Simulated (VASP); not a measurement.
# HfS2 (n.a) in VASP: single point with PBEsol

Aim: the single point of HfS2 (n.a) with PBEsol.

All numbers are computed with VASP 6.6.1; they aren't measurements. Logs are shortened: lines on timing, memory, paths and dates and some standing lists are left out, and cuts for length are marked.

### 1 The cell of the first run

The cell holds a slab with vacuum, 9 atoms: a = 6.368 Å, b = 6.368 Å, c = 21.480 Å, α = 90.00°, β = 90.00°, γ = 120.00°.

### 2 Single point, PBEsol

The input, INCAR:

```
  PREC = Accurate
  ENCUT = 400
  EDIFF = 1E-6
  ISMEAR = 0
  SIGMA = 0.04
  LREAL = F
  LASPH = T
  NELM = 120
  ALGO = Normal
  ISIF = 2
  LWAVE = F
  LCHARG = F
  LDIPOL = T
  IDIPOL = 3
  DIPOL = 0.5 0.5 0.416
  GGA = PS
  NBANDS = 43
  GGA_COMPAT = F
  NELMDL = -8
```

The input, KPOINTS:

```
regular mesh
0
Gamma
  6 6 1
```

The input, POSCAR:

```
HfS2
1.0
    0.0000000000      6.3676640349      0.0000000000
   -5.5145588170     -3.1838320175      0.0000000000
    0.0000000000      0.0000000000     21.4800000000
S Hf
6 3
Direct
    0.6666670000      0.6666670000      0.3502100832
    0.3334086369      1.0000455263      0.3502100709
    1.0000238193      0.3334049668      0.3502100787
    0.3333112074      0.3333528239      0.4817081863
    1.0000683000      0.6667602957      0.4817079307
    0.6667187158      1.0000032093      0.4817071503
    0.3333650112      0.6667038880      0.4156808667
    0.0000342978      0.0000391590      0.4156491821
    0.6666989986      0.3333731208      0.4156611662
```

Potentials or basis: VASP PAW PBE potentials, release 64 (S, Hf_pv).

Started as:

```console
> cat potpaw_PBE.64/S/POTCAR potpaw_PBE.64/Hf_pv/POTCAR > POTCAR
> mpirun -np 1 vasp_std > vasp.out
```

OUTCAR:

```text
PREC = Accurate
   ENCUT = 400
   EDIFF = 1E-6
   ISMEAR = 0
   LREAL = F
   LASPH = T
   NELM = 120
   ISIF = 2
   GGA = PS
   NELMDL = -8

 ion  position               nearest neighbor table
   1  0.667  0.667  0.350-   9 2.55   8 2.55   7 2.55
   2  0.333  0.000  0.350-   9 2.55   8 2.55   7 2.55
   3  0.000  0.333  0.350-   9 2.55   8 2.55   7 2.55
   4  0.333  0.333  0.482-   7 2.55   8 2.55   9 2.55
   5  0.000  0.667  0.482-   7 2.55   8 2.55   9 2.55
   6  0.667  0.000  0.482-   7 2.55   8 2.55   9 2.55
   7  0.333  0.667  0.416-   2 2.55   3 2.55   1 2.55   4 2.55   6 2.55   5 2.55   8 3.68   9 3.68
                             8 3.68   9 3.68   9 3.68   8 3.68
   8  0.000  0.000  0.416-   1 2.55   3 2.55   2 2.55   6 2.55   4 2.55   5 2.55   9 3.68   7 3.68
                             7 3.68   9 3.68   9 3.68   7 3.68
   9  0.667  0.333  0.416-   3 2.55   2 2.55   1 2.55   6 2.55   4 2.55   5 2.55   8 3.68   7 3.68
                             7 3.68   8 3.68   7 3.68   8 3.68

  LATTYP: Found a hexagonal cell.
 ALAT       =     6.3676640349
 C/A-ratio  =     3.3732935473

  Lattice vectors:

 A1 = (   0.0000000000,   6.3676640349,   0.0000000000)
 A2 = (  -5.5145588170,  -3.1838320175,   0.0000000000)
 A3 = (   0.0000000000,   0.0000000000,  21.4800000000)

Analysis of symmetry for initial positions (statically):
=====================================================================
 Subroutine PRICEL returns:
 Original cell was already a primitive cell.

 Routine SETGRP: Setting up the symmetry group for a
 hexagonal supercell.

 Subroutine GETGRP returns: Found  3 space group operations
 (whereof  1 operations were pure point group operations)
 out of a pool of 24 trial point group operations.

The static configuration has the point symmetry C_1 .
 The point group associated with its full space group is C_3 .

Analysis of symmetry for dynamics (positions and initial velocities):
=====================================================================
 Subroutine PRICEL returns:
 Original cell was already a primitive cell.

 Routine SETGRP: Setting up the symmetry group for a
 hexagonal supercell.

 Subroutine GETGRP returns: Found  3 space group operations
 (whereof  1 operations were pure point group operations)
 out of a pool of 24 trial point group operations.

The dynamic configuration has the point symmetry C_1 .
 The point group associated with its full space group is C_3 .

 Subroutine INISYM returns: Found  3 space group operations
 (whereof  1 operations are pure point group operations),
 and found     1 'primitive' translations

----------------------------------------------------------------------------------------

                                     Primitive cell

  volume of cell :     754.2671

  direct lattice vectors                    reciprocal lattice vectors
     0.000000000  6.367664035  0.000000000    -0.090669085  0.157043461  0.000000000
    -5.514558817 -3.183832017  0.000000000    -0.181338169  0.000000000  0.000000000
     0.000000000  0.000000000 21.480000000     0.000000000  0.000000000  0.046554935

  length of vectors
     6.367664035  6.367664035 21.480000000     0.181338169  0.181338169  0.046554935

  position of ions in fractional coordinates (direct lattice)
     0.666667000  0.666667000  0.350210083
     0.333408637  0.000045526  0.350210071
     0.000023819  0.333404967  0.350210079
     0.333311207  0.333352824  0.481708186
     0.000068300  0.666760296  0.481707931
     0.666718716  0.000003209  0.481707150
     0.333365011  0.666703888  0.415680867
     0.000034298  0.000039159  0.415649182
     0.666698999  0.333373121  0.415661166

  ion indices of the primitive-cell ions
   primitive index   ion index
                 1           1
                 2           2
                 3           3
                 4           4
                 5           5
                 6           6
                 7           7
                 8           8
                 9           9

----------------------------------------------------------------------------------------

 KPOINTS: regular mesh

Automatic generation of k-mesh.
 Grid dimensions read from file:
 generate k-points for:    6    6    1

 Generating k-lattice:

  Cartesian coordinates                     Fractional coordinates (reciprocal lattice)
    -0.015111514  0.026173910  0.000000000     0.166666667  0.000000000  0.000000000
    -0.030223028  0.000000000  0.000000000     0.000000000  0.166666667  0.000000000
     0.000000000  0.000000000  0.046554935     0.000000000  0.000000000  1.000000000

  Length of vectors
     0.030223028  0.030223028  0.046554935

  Shift w.r.t. Gamma in fractional coordinates (k-lattice)
     0.000000000  0.000000000  0.000000000

 Subroutine IBZKPT returns following result:
 ===========================================

 Found      8 irreducible k-points:

 Following reciprocal coordinates:
            Coordinates               Weight
  0.000000  0.000000  0.000000      1.000000
  0.166667  0.000000  0.000000      6.000000
  0.333333  0.000000  0.000000      6.000000
  0.500000  0.000000  0.000000      3.000000
  0.166667  0.166667  0.000000      6.000000
  0.333333  0.166667  0.000000      6.000000
 -0.333333  0.500000  0.000000      6.000000
  0.333333  0.333333  0.000000      2.000000
   k-points           NKPTS =      8   k-points in BZ     NKDIM =      8   number of bands    NBANDS=     43
   number of dos      NEDOS =    301   number of ions     NIONS =      9
   total plane-waves  NPLWV = 246960
   dimension x,y,z NGX =    42 NGY =   42 NGZ =  140
   dimension x,y,z NGXF=    84 NGYF=   84 NGZF=  280
   ions per type =               6   3
   NGX,Y,Z   is equivalent  to a cutoff of  10.97, 10.97, 10.84 a.u.
   NGXF,Y,Z  is equivalent  to a cutoff of  21.93, 21.93, 21.67 a.u.
 SYSTEM =  unknown system
   PREC   = accura    normal or accurate (medium, high low for compatibility)
   ISTART =      0    job   : 0-new  1-cont  2-samecut
   ICHARG =      2    charge: 1-file 2-atom 10-const
   ISPIN  =      1    spin polarized calculation?
   LNONCOLLINEAR =      F non collinear calculations
   LSORBIT =      F    spin-orbit coupling
   LASPH  =      T    aspherical Exc in radial PAW
   ENCUT  =  400.0 eV  29.40 Ry    5.42 a.u.  10.38 10.38 35.03*2*pi/ulx,y,z
   NELM   =    120;   NELMIN=  2; NELMDL= -8     # of ELM steps
   EDIFF  = 0.1E-05   stopping-criterion for ELM
   LREAL  =      F    real-space projection
   EDIFFG = 0.1E-04   stopping-criterion for IOM
   NSW    =      0    number of steps for IOM
   IBRION =     -1    ionic relax: 0-MD 1-quasi-New 2-CG
   NFREE  =      0    steps in history (QN), initial steepest desc. (CG)
   ISIF   =      2    stress and relaxation
   ISYM   =      2    0-nonsym 1-usesym 2-fastsym
   POTIM  = 0.5000    time-step for ionic-motion
   TEBEG  =    0.0;   TEEND  =   0.0 temperature during run
   PSTRESS=    0.0 pullay stress
   NELECT =      66.0000    total number of electrons
   NUPDOWN=      -1.0000    fix difference up-down
   EMIN   =  10.00;   EMAX   =-10.00  energy-range for DOS
   EFERMI =   0.00;   METHOD = LEGACY
   ISMEAR =     0;   SIGMA  =   0.04  broadening in eV -4-tet -1-fermi 0-gaus
   EFERMI_NEDOS =   21; number of points for ismear=-14 and -15
   IALGO  =     38    algorithm
   IMIX   =      4    mixing-type and parameters
     AMIX     =   0.40;   BMIX     =  1.00
     AMIX_MAG =   1.60;   BMIX_MAG =  1.00
  volume/ion in A,a.u.               =      83.81       565.56
  Fermi-wavevector in a.u.,A,eV,Ry     =   0.726799  1.373451  7.187101  0.528237
  Thomas-Fermi vector in A             =   1.817863
   LORBIT       =      0    0 simple, 1 ext, 2 COOP (PROOUT), +10 PAW based schemes
   GGA     = PS    functional components
   LHFCALC =     F    Hartree Fock is set to
   AEXX    =    0.0000 exact exchange contribution
   IVDW    =     0    specifies the selected vdW correction
   LEPSILON=     F    determine dielectric tensor
   LRPA    =     F    only Hartree local field effects (RPA)
 non-spin polarized calculation
 Gauss-broadening in eV      SIGMA  =   0.04
  energy-cutoff  :      400.00
  volume of cell :      754.27
 maximum number of plane-waves:     13733
 NGX is ok and might be reduce to    42
   NGX = 21   NGY = 21   NGZ = 71

 dipolmoment           0.000000      0.000000     -0.000000 electrons x Angstroem

 number of electron      66.0000005 magnetization

 dipolmoment           0.000000      0.000000      0.007886 electrons x Angstroem

 Free energy of the ion-electron system (eV)
  ---------------------------------------------------
  ext. energy  EPLUGINS =         0.00000000
  ---------------------------------------------------
  free energy    TOTEN  =       -71.97664087 eV

  energy without entropy =      -71.97664087  energy(sigma->0) =      -71.97664087

 E-fermi :  -3.7158     XC(G=0):  -3.0493

 val. band max:       -3.9296137914   @ k =   0.0000   0.0000   0.0000
 cond. band min:      -2.5525860824   @ k =   0.5000   0.0000   0.0000
 fundamental gap:      1.3770277090
 Fermi energy:        -3.7157523350

 k-point     1 :       0.0000    0.0000    0.0000
  band No.  band energies     occupation
      1     -34.5321      2.00000
      2     -34.5321      2.00000
      3     -34.5314      2.00000
      4     -34.5314      2.00000
      5     -34.5257      2.00000
      6     -34.4886      2.00000
[... 35 lines left out ...]
     42      -0.2692      0.00000
     43       1.4701      0.00000

 k-point     2 :       0.1667    0.0000    0.0000
  band No.  band energies     occupation
      1     -34.5592      2.00000
      2     -34.5515      2.00000
      3     -34.5228      2.00000
      4     -34.5012      2.00000
      5     -34.4969      2.00000
      6     -34.4898      2.00000
[... 35 lines left out ...]
     42      -0.0706      0.00000
     43       1.3323      0.00000

 k-point     3 :       0.3333    0.0000    0.0000
  band No.  band energies     occupation
      1     -34.5781      2.00000
      2     -34.5449      2.00000
      3     -34.5150      2.00000
      4     -34.4964      2.00000
      5     -34.4913      2.00000
      6     -34.4704      2.00000
[... 35 lines left out ...]
     42       0.0904      0.00000
     43       1.1151      0.00000

 k-point     4 :       0.5000    0.0000    0.0000
  band No.  band energies     occupation
      1     -34.5849      2.00000
      2     -34.5129      2.00000
      3     -34.5126      2.00000
      4     -34.5053      2.00000
      5     -34.5050      2.00000
      6     -34.4922      2.00000
[... 35 lines left out ...]
     42       0.1378      0.00000
     43       1.1359      0.00000

 k-point     5 :       0.1667    0.1667    0.0000
  band No.  band energies     occupation
      1     -34.5626      2.00000
      2     -34.5625      2.00000
      3     -34.5175      2.00000
      4     -34.4928      2.00000
      5     -34.4924      2.00000
      6     -34.4745      2.00000
[... 35 lines left out ...]
     42       0.0055      0.00000
     43       1.0030      0.00000

 k-point     6 :       0.3333    0.1667    0.0000
  band No.  band energies     occupation
      1     -34.5723      2.00000
      2     -34.5417      2.00000
      3     -34.5095      2.00000
      4     -34.5000      2.00000
      5     -34.4993      2.00000
      6     -34.4942      2.00000
[... 35 lines left out ...]
     42       0.1531      0.00000
     43       1.1636      0.00000

 k-point     7 :      -0.3333    0.5000    0.0000
  band No.  band energies     occupation
      1     -34.5723      2.00000
      2     -34.5417      2.00000
      3     -34.5095      2.00000
      4     -34.5000      2.00000
      5     -34.4993      2.00000
      6     -34.4942      2.00000
[... 35 lines left out ...]
     42       0.1531      0.00000
     43       1.1637      0.00000

 k-point     8 :       0.3333    0.3333    0.0000
  band No.  band energies     occupation
      1     -34.5429      2.00000
      2     -34.5427      2.00000
      3     -34.5426      2.00000
      4     -34.5007      2.00000
      5     -34.5004      2.00000
      6     -34.5001      2.00000
[... 35 lines left out ...]
     42       0.0178      0.00000
     43       1.7834      0.00000

------------------------ aborting loop because EDIFF is reached ----------------------------------------

 vacuum level on the upper side and lower side of the slab       (xc-potential included)        -0.157        -0.197

  FORCE on cell =-STRESS in cart. coord.  units (eV):
  Direction    XX          YY          ZZ          XY          YZ          ZX
  --------------------------------------------------------------------------------------
  -------------------------------------------------------------------------------------
  Total       -5.2024892     -5.2024892     -0.8463238     -0.0000002     -0.0000000      0.0000000
  in kB      -11.0508727    -11.0508727     -1.7977195     -0.0000003     -0.0000000      0.0000000
  external PRESSURE =      -7.9664883 kB  Pullay stress =       0.0000000 kB

 VOLUME and BASIS-vectors are now :
 -----------------------------------------------------------------------------
  energy-cutoff  :      400.00
  volume of cell :      754.27
      direct lattice vectors                 reciprocal lattice vectors
     0.000000000  6.367664035  0.000000000    -0.090669085  0.157043461  0.000000000
    -5.514558817 -3.183832017  0.000000000    -0.181338169  0.000000000  0.000000000
     0.000000000  0.000000000 21.480000000     0.000000000  0.000000000  0.046554935

 POSITION                                       TOTAL-FORCE (eV/Angst)
 -----------------------------------------------------------------------------------
     -3.67637      2.12256      7.52251        -0.000846      0.000242      0.039212
     -0.00025      2.12289      7.52251         0.000213     -0.000854      0.039212
     -1.83858     -1.06135      7.52251         0.000633      0.000612      0.039212
     -1.83829      1.06107     10.34709         0.000272      0.002103     -0.142160
     -3.67689     -2.12242     10.34709         0.001685     -0.001287     -0.142160
     -0.00002      4.24543     10.34707        -0.001957     -0.000816     -0.142160
     -3.67658      0.00008      8.92883        -0.000000     -0.000000      0.101689
     -0.00022      0.00009      8.92814        -0.000000      0.000000      0.102542
     -1.83841      3.18391      8.92840        -0.000000      0.000000      0.104612
 -----------------------------------------------------------------------------------
    total drift:                               -0.005194      0.031847     -0.000668

  FREE ENERGIE OF THE ION-ELECTRON SYSTEM (eV)
  ---------------------------------------------------
  free  energy   TOTEN  =       -71.9766408710 eV

  energy  without entropy=      -71.9766408710  energy(sigma->0) =      -71.97664087

 vacuum level on the upper side and lower side of the slab         2.429         2.387
```

Wall time 13 min (1 thread of Intel Xeon 8259CL, shared host); peak memory 0.57 GiB.

Results:

| Property | Result |
| --- | --- |
| Free energy | -71.9766 eV |
| Largest force | 0.142 eV/Å |
| Band gap on the k mesh | 1.38 eV |

Forces on the atoms (eV/Å):
```
S   -0.001  0.000  0.039
S    0.000 -0.001  0.039
S    0.001  0.001  0.039
S    0.000  0.002 -0.142
S    0.002 -0.001 -0.142
S   -0.002 -0.001 -0.142
Hf   0.000  0.000  0.102
Hf   0.000  0.000  0.103
Hf   0.000  0.000  0.105
```

Levels at points of the mesh, in eV from the valence-band top:
```csv
k point,band 31,band 32,band 33,band 34,band 35,band 36
"(0.00, 0.00, 0.00)",-0.73,0.00,0.00,2.02,2.02,2.65
"(0.50, 0.00, 0.00)",-1.08,-0.43,-0.43,1.38,2.41,2.41
```

Caveat: the PAW data sets were made with another functional, which shifts forces and pressure a little; spin-orbit coupling is left out, which moves the levels of the heavy elements.
